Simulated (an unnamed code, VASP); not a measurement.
**Ga2BSb3 in VASP and in the unnamed code**

```
CELL_PARAMETERS angstrom
5.83068 0.00000 0.00000
-2.91534 5.04951 0.00000
0.00000 0.00000 4.80487
ATOMIC_POSITIONS crystal
Ga 0.33333 0.66667 0.85176
Ga 0.66667 0.33333 0.14824
B 0.00000 0.00000 0.50000
Sb 0.50000 0.00000 0.50000
Sb 0.00000 0.50000 0.50000
Sb 0.50000 0.50000 0.50000
```

Alike in both runs: task relaxation of cell and atoms; functional PBE; k mesh 3 × 3 × 4; occupations gaussian, width 0.1 eV; no spin polarisation.

|  | VASP | unnamed code |
| --- | --- | --- |
| version | VASP 6.6.1 | unnamed code |
| potentials or method | VASP PAW PBE potentials, release 64 (Ga_d, B, Sb_d_GW) | scalar-relativistic, plane waves, PAW |
| plane-wave cutoff (eV) | 560 | 420 |
| valence electrons in the cell | 74 | 74 |

The unnamed code gave:

- gap on the k mesh at the Fermi level, each at its own relaxed structure (eV): none
- relaxed volume (Å³/atom): 28.55
- relaxed length of the cell vector where the two differ most in proportion (Å): 5.496

What did VASP give for the same quantities?

gap on the k mesh at the Fermi level, each at its own relaxed structure (eV): none; relaxed volume (Å³/atom): 29.98; relaxed length of the cell vector where the two differ most in proportion (Å): 5.910.

A gap of «none» marks a metal or a gap that the smearing closes. One of these differences is far larger than is usual between the two programs; its cause wasn't traced.

The k mesh is coarse, so the values compare programs but aren't converged. Neither program's run includes spin-orbit coupling. Noted on VASP's run: the volume moved by over 15 %.

Cost of the runs:

- unnamed code: 82 s of wall time on 1 thread of an Intel Xeon at 2.7 GHz, started by `dft run input.yaml --threads 1 --pin off --max-ram 2560MiB --backend cpu --events-out ev --progress --plain --runs-dir out`.

Each run was timed once on a host shared with other jobs, which can slow it. The unnamed code's time covers its whole relaxation, of 9 steps. The unnamed code was a development build. These times show the scale of the cost.
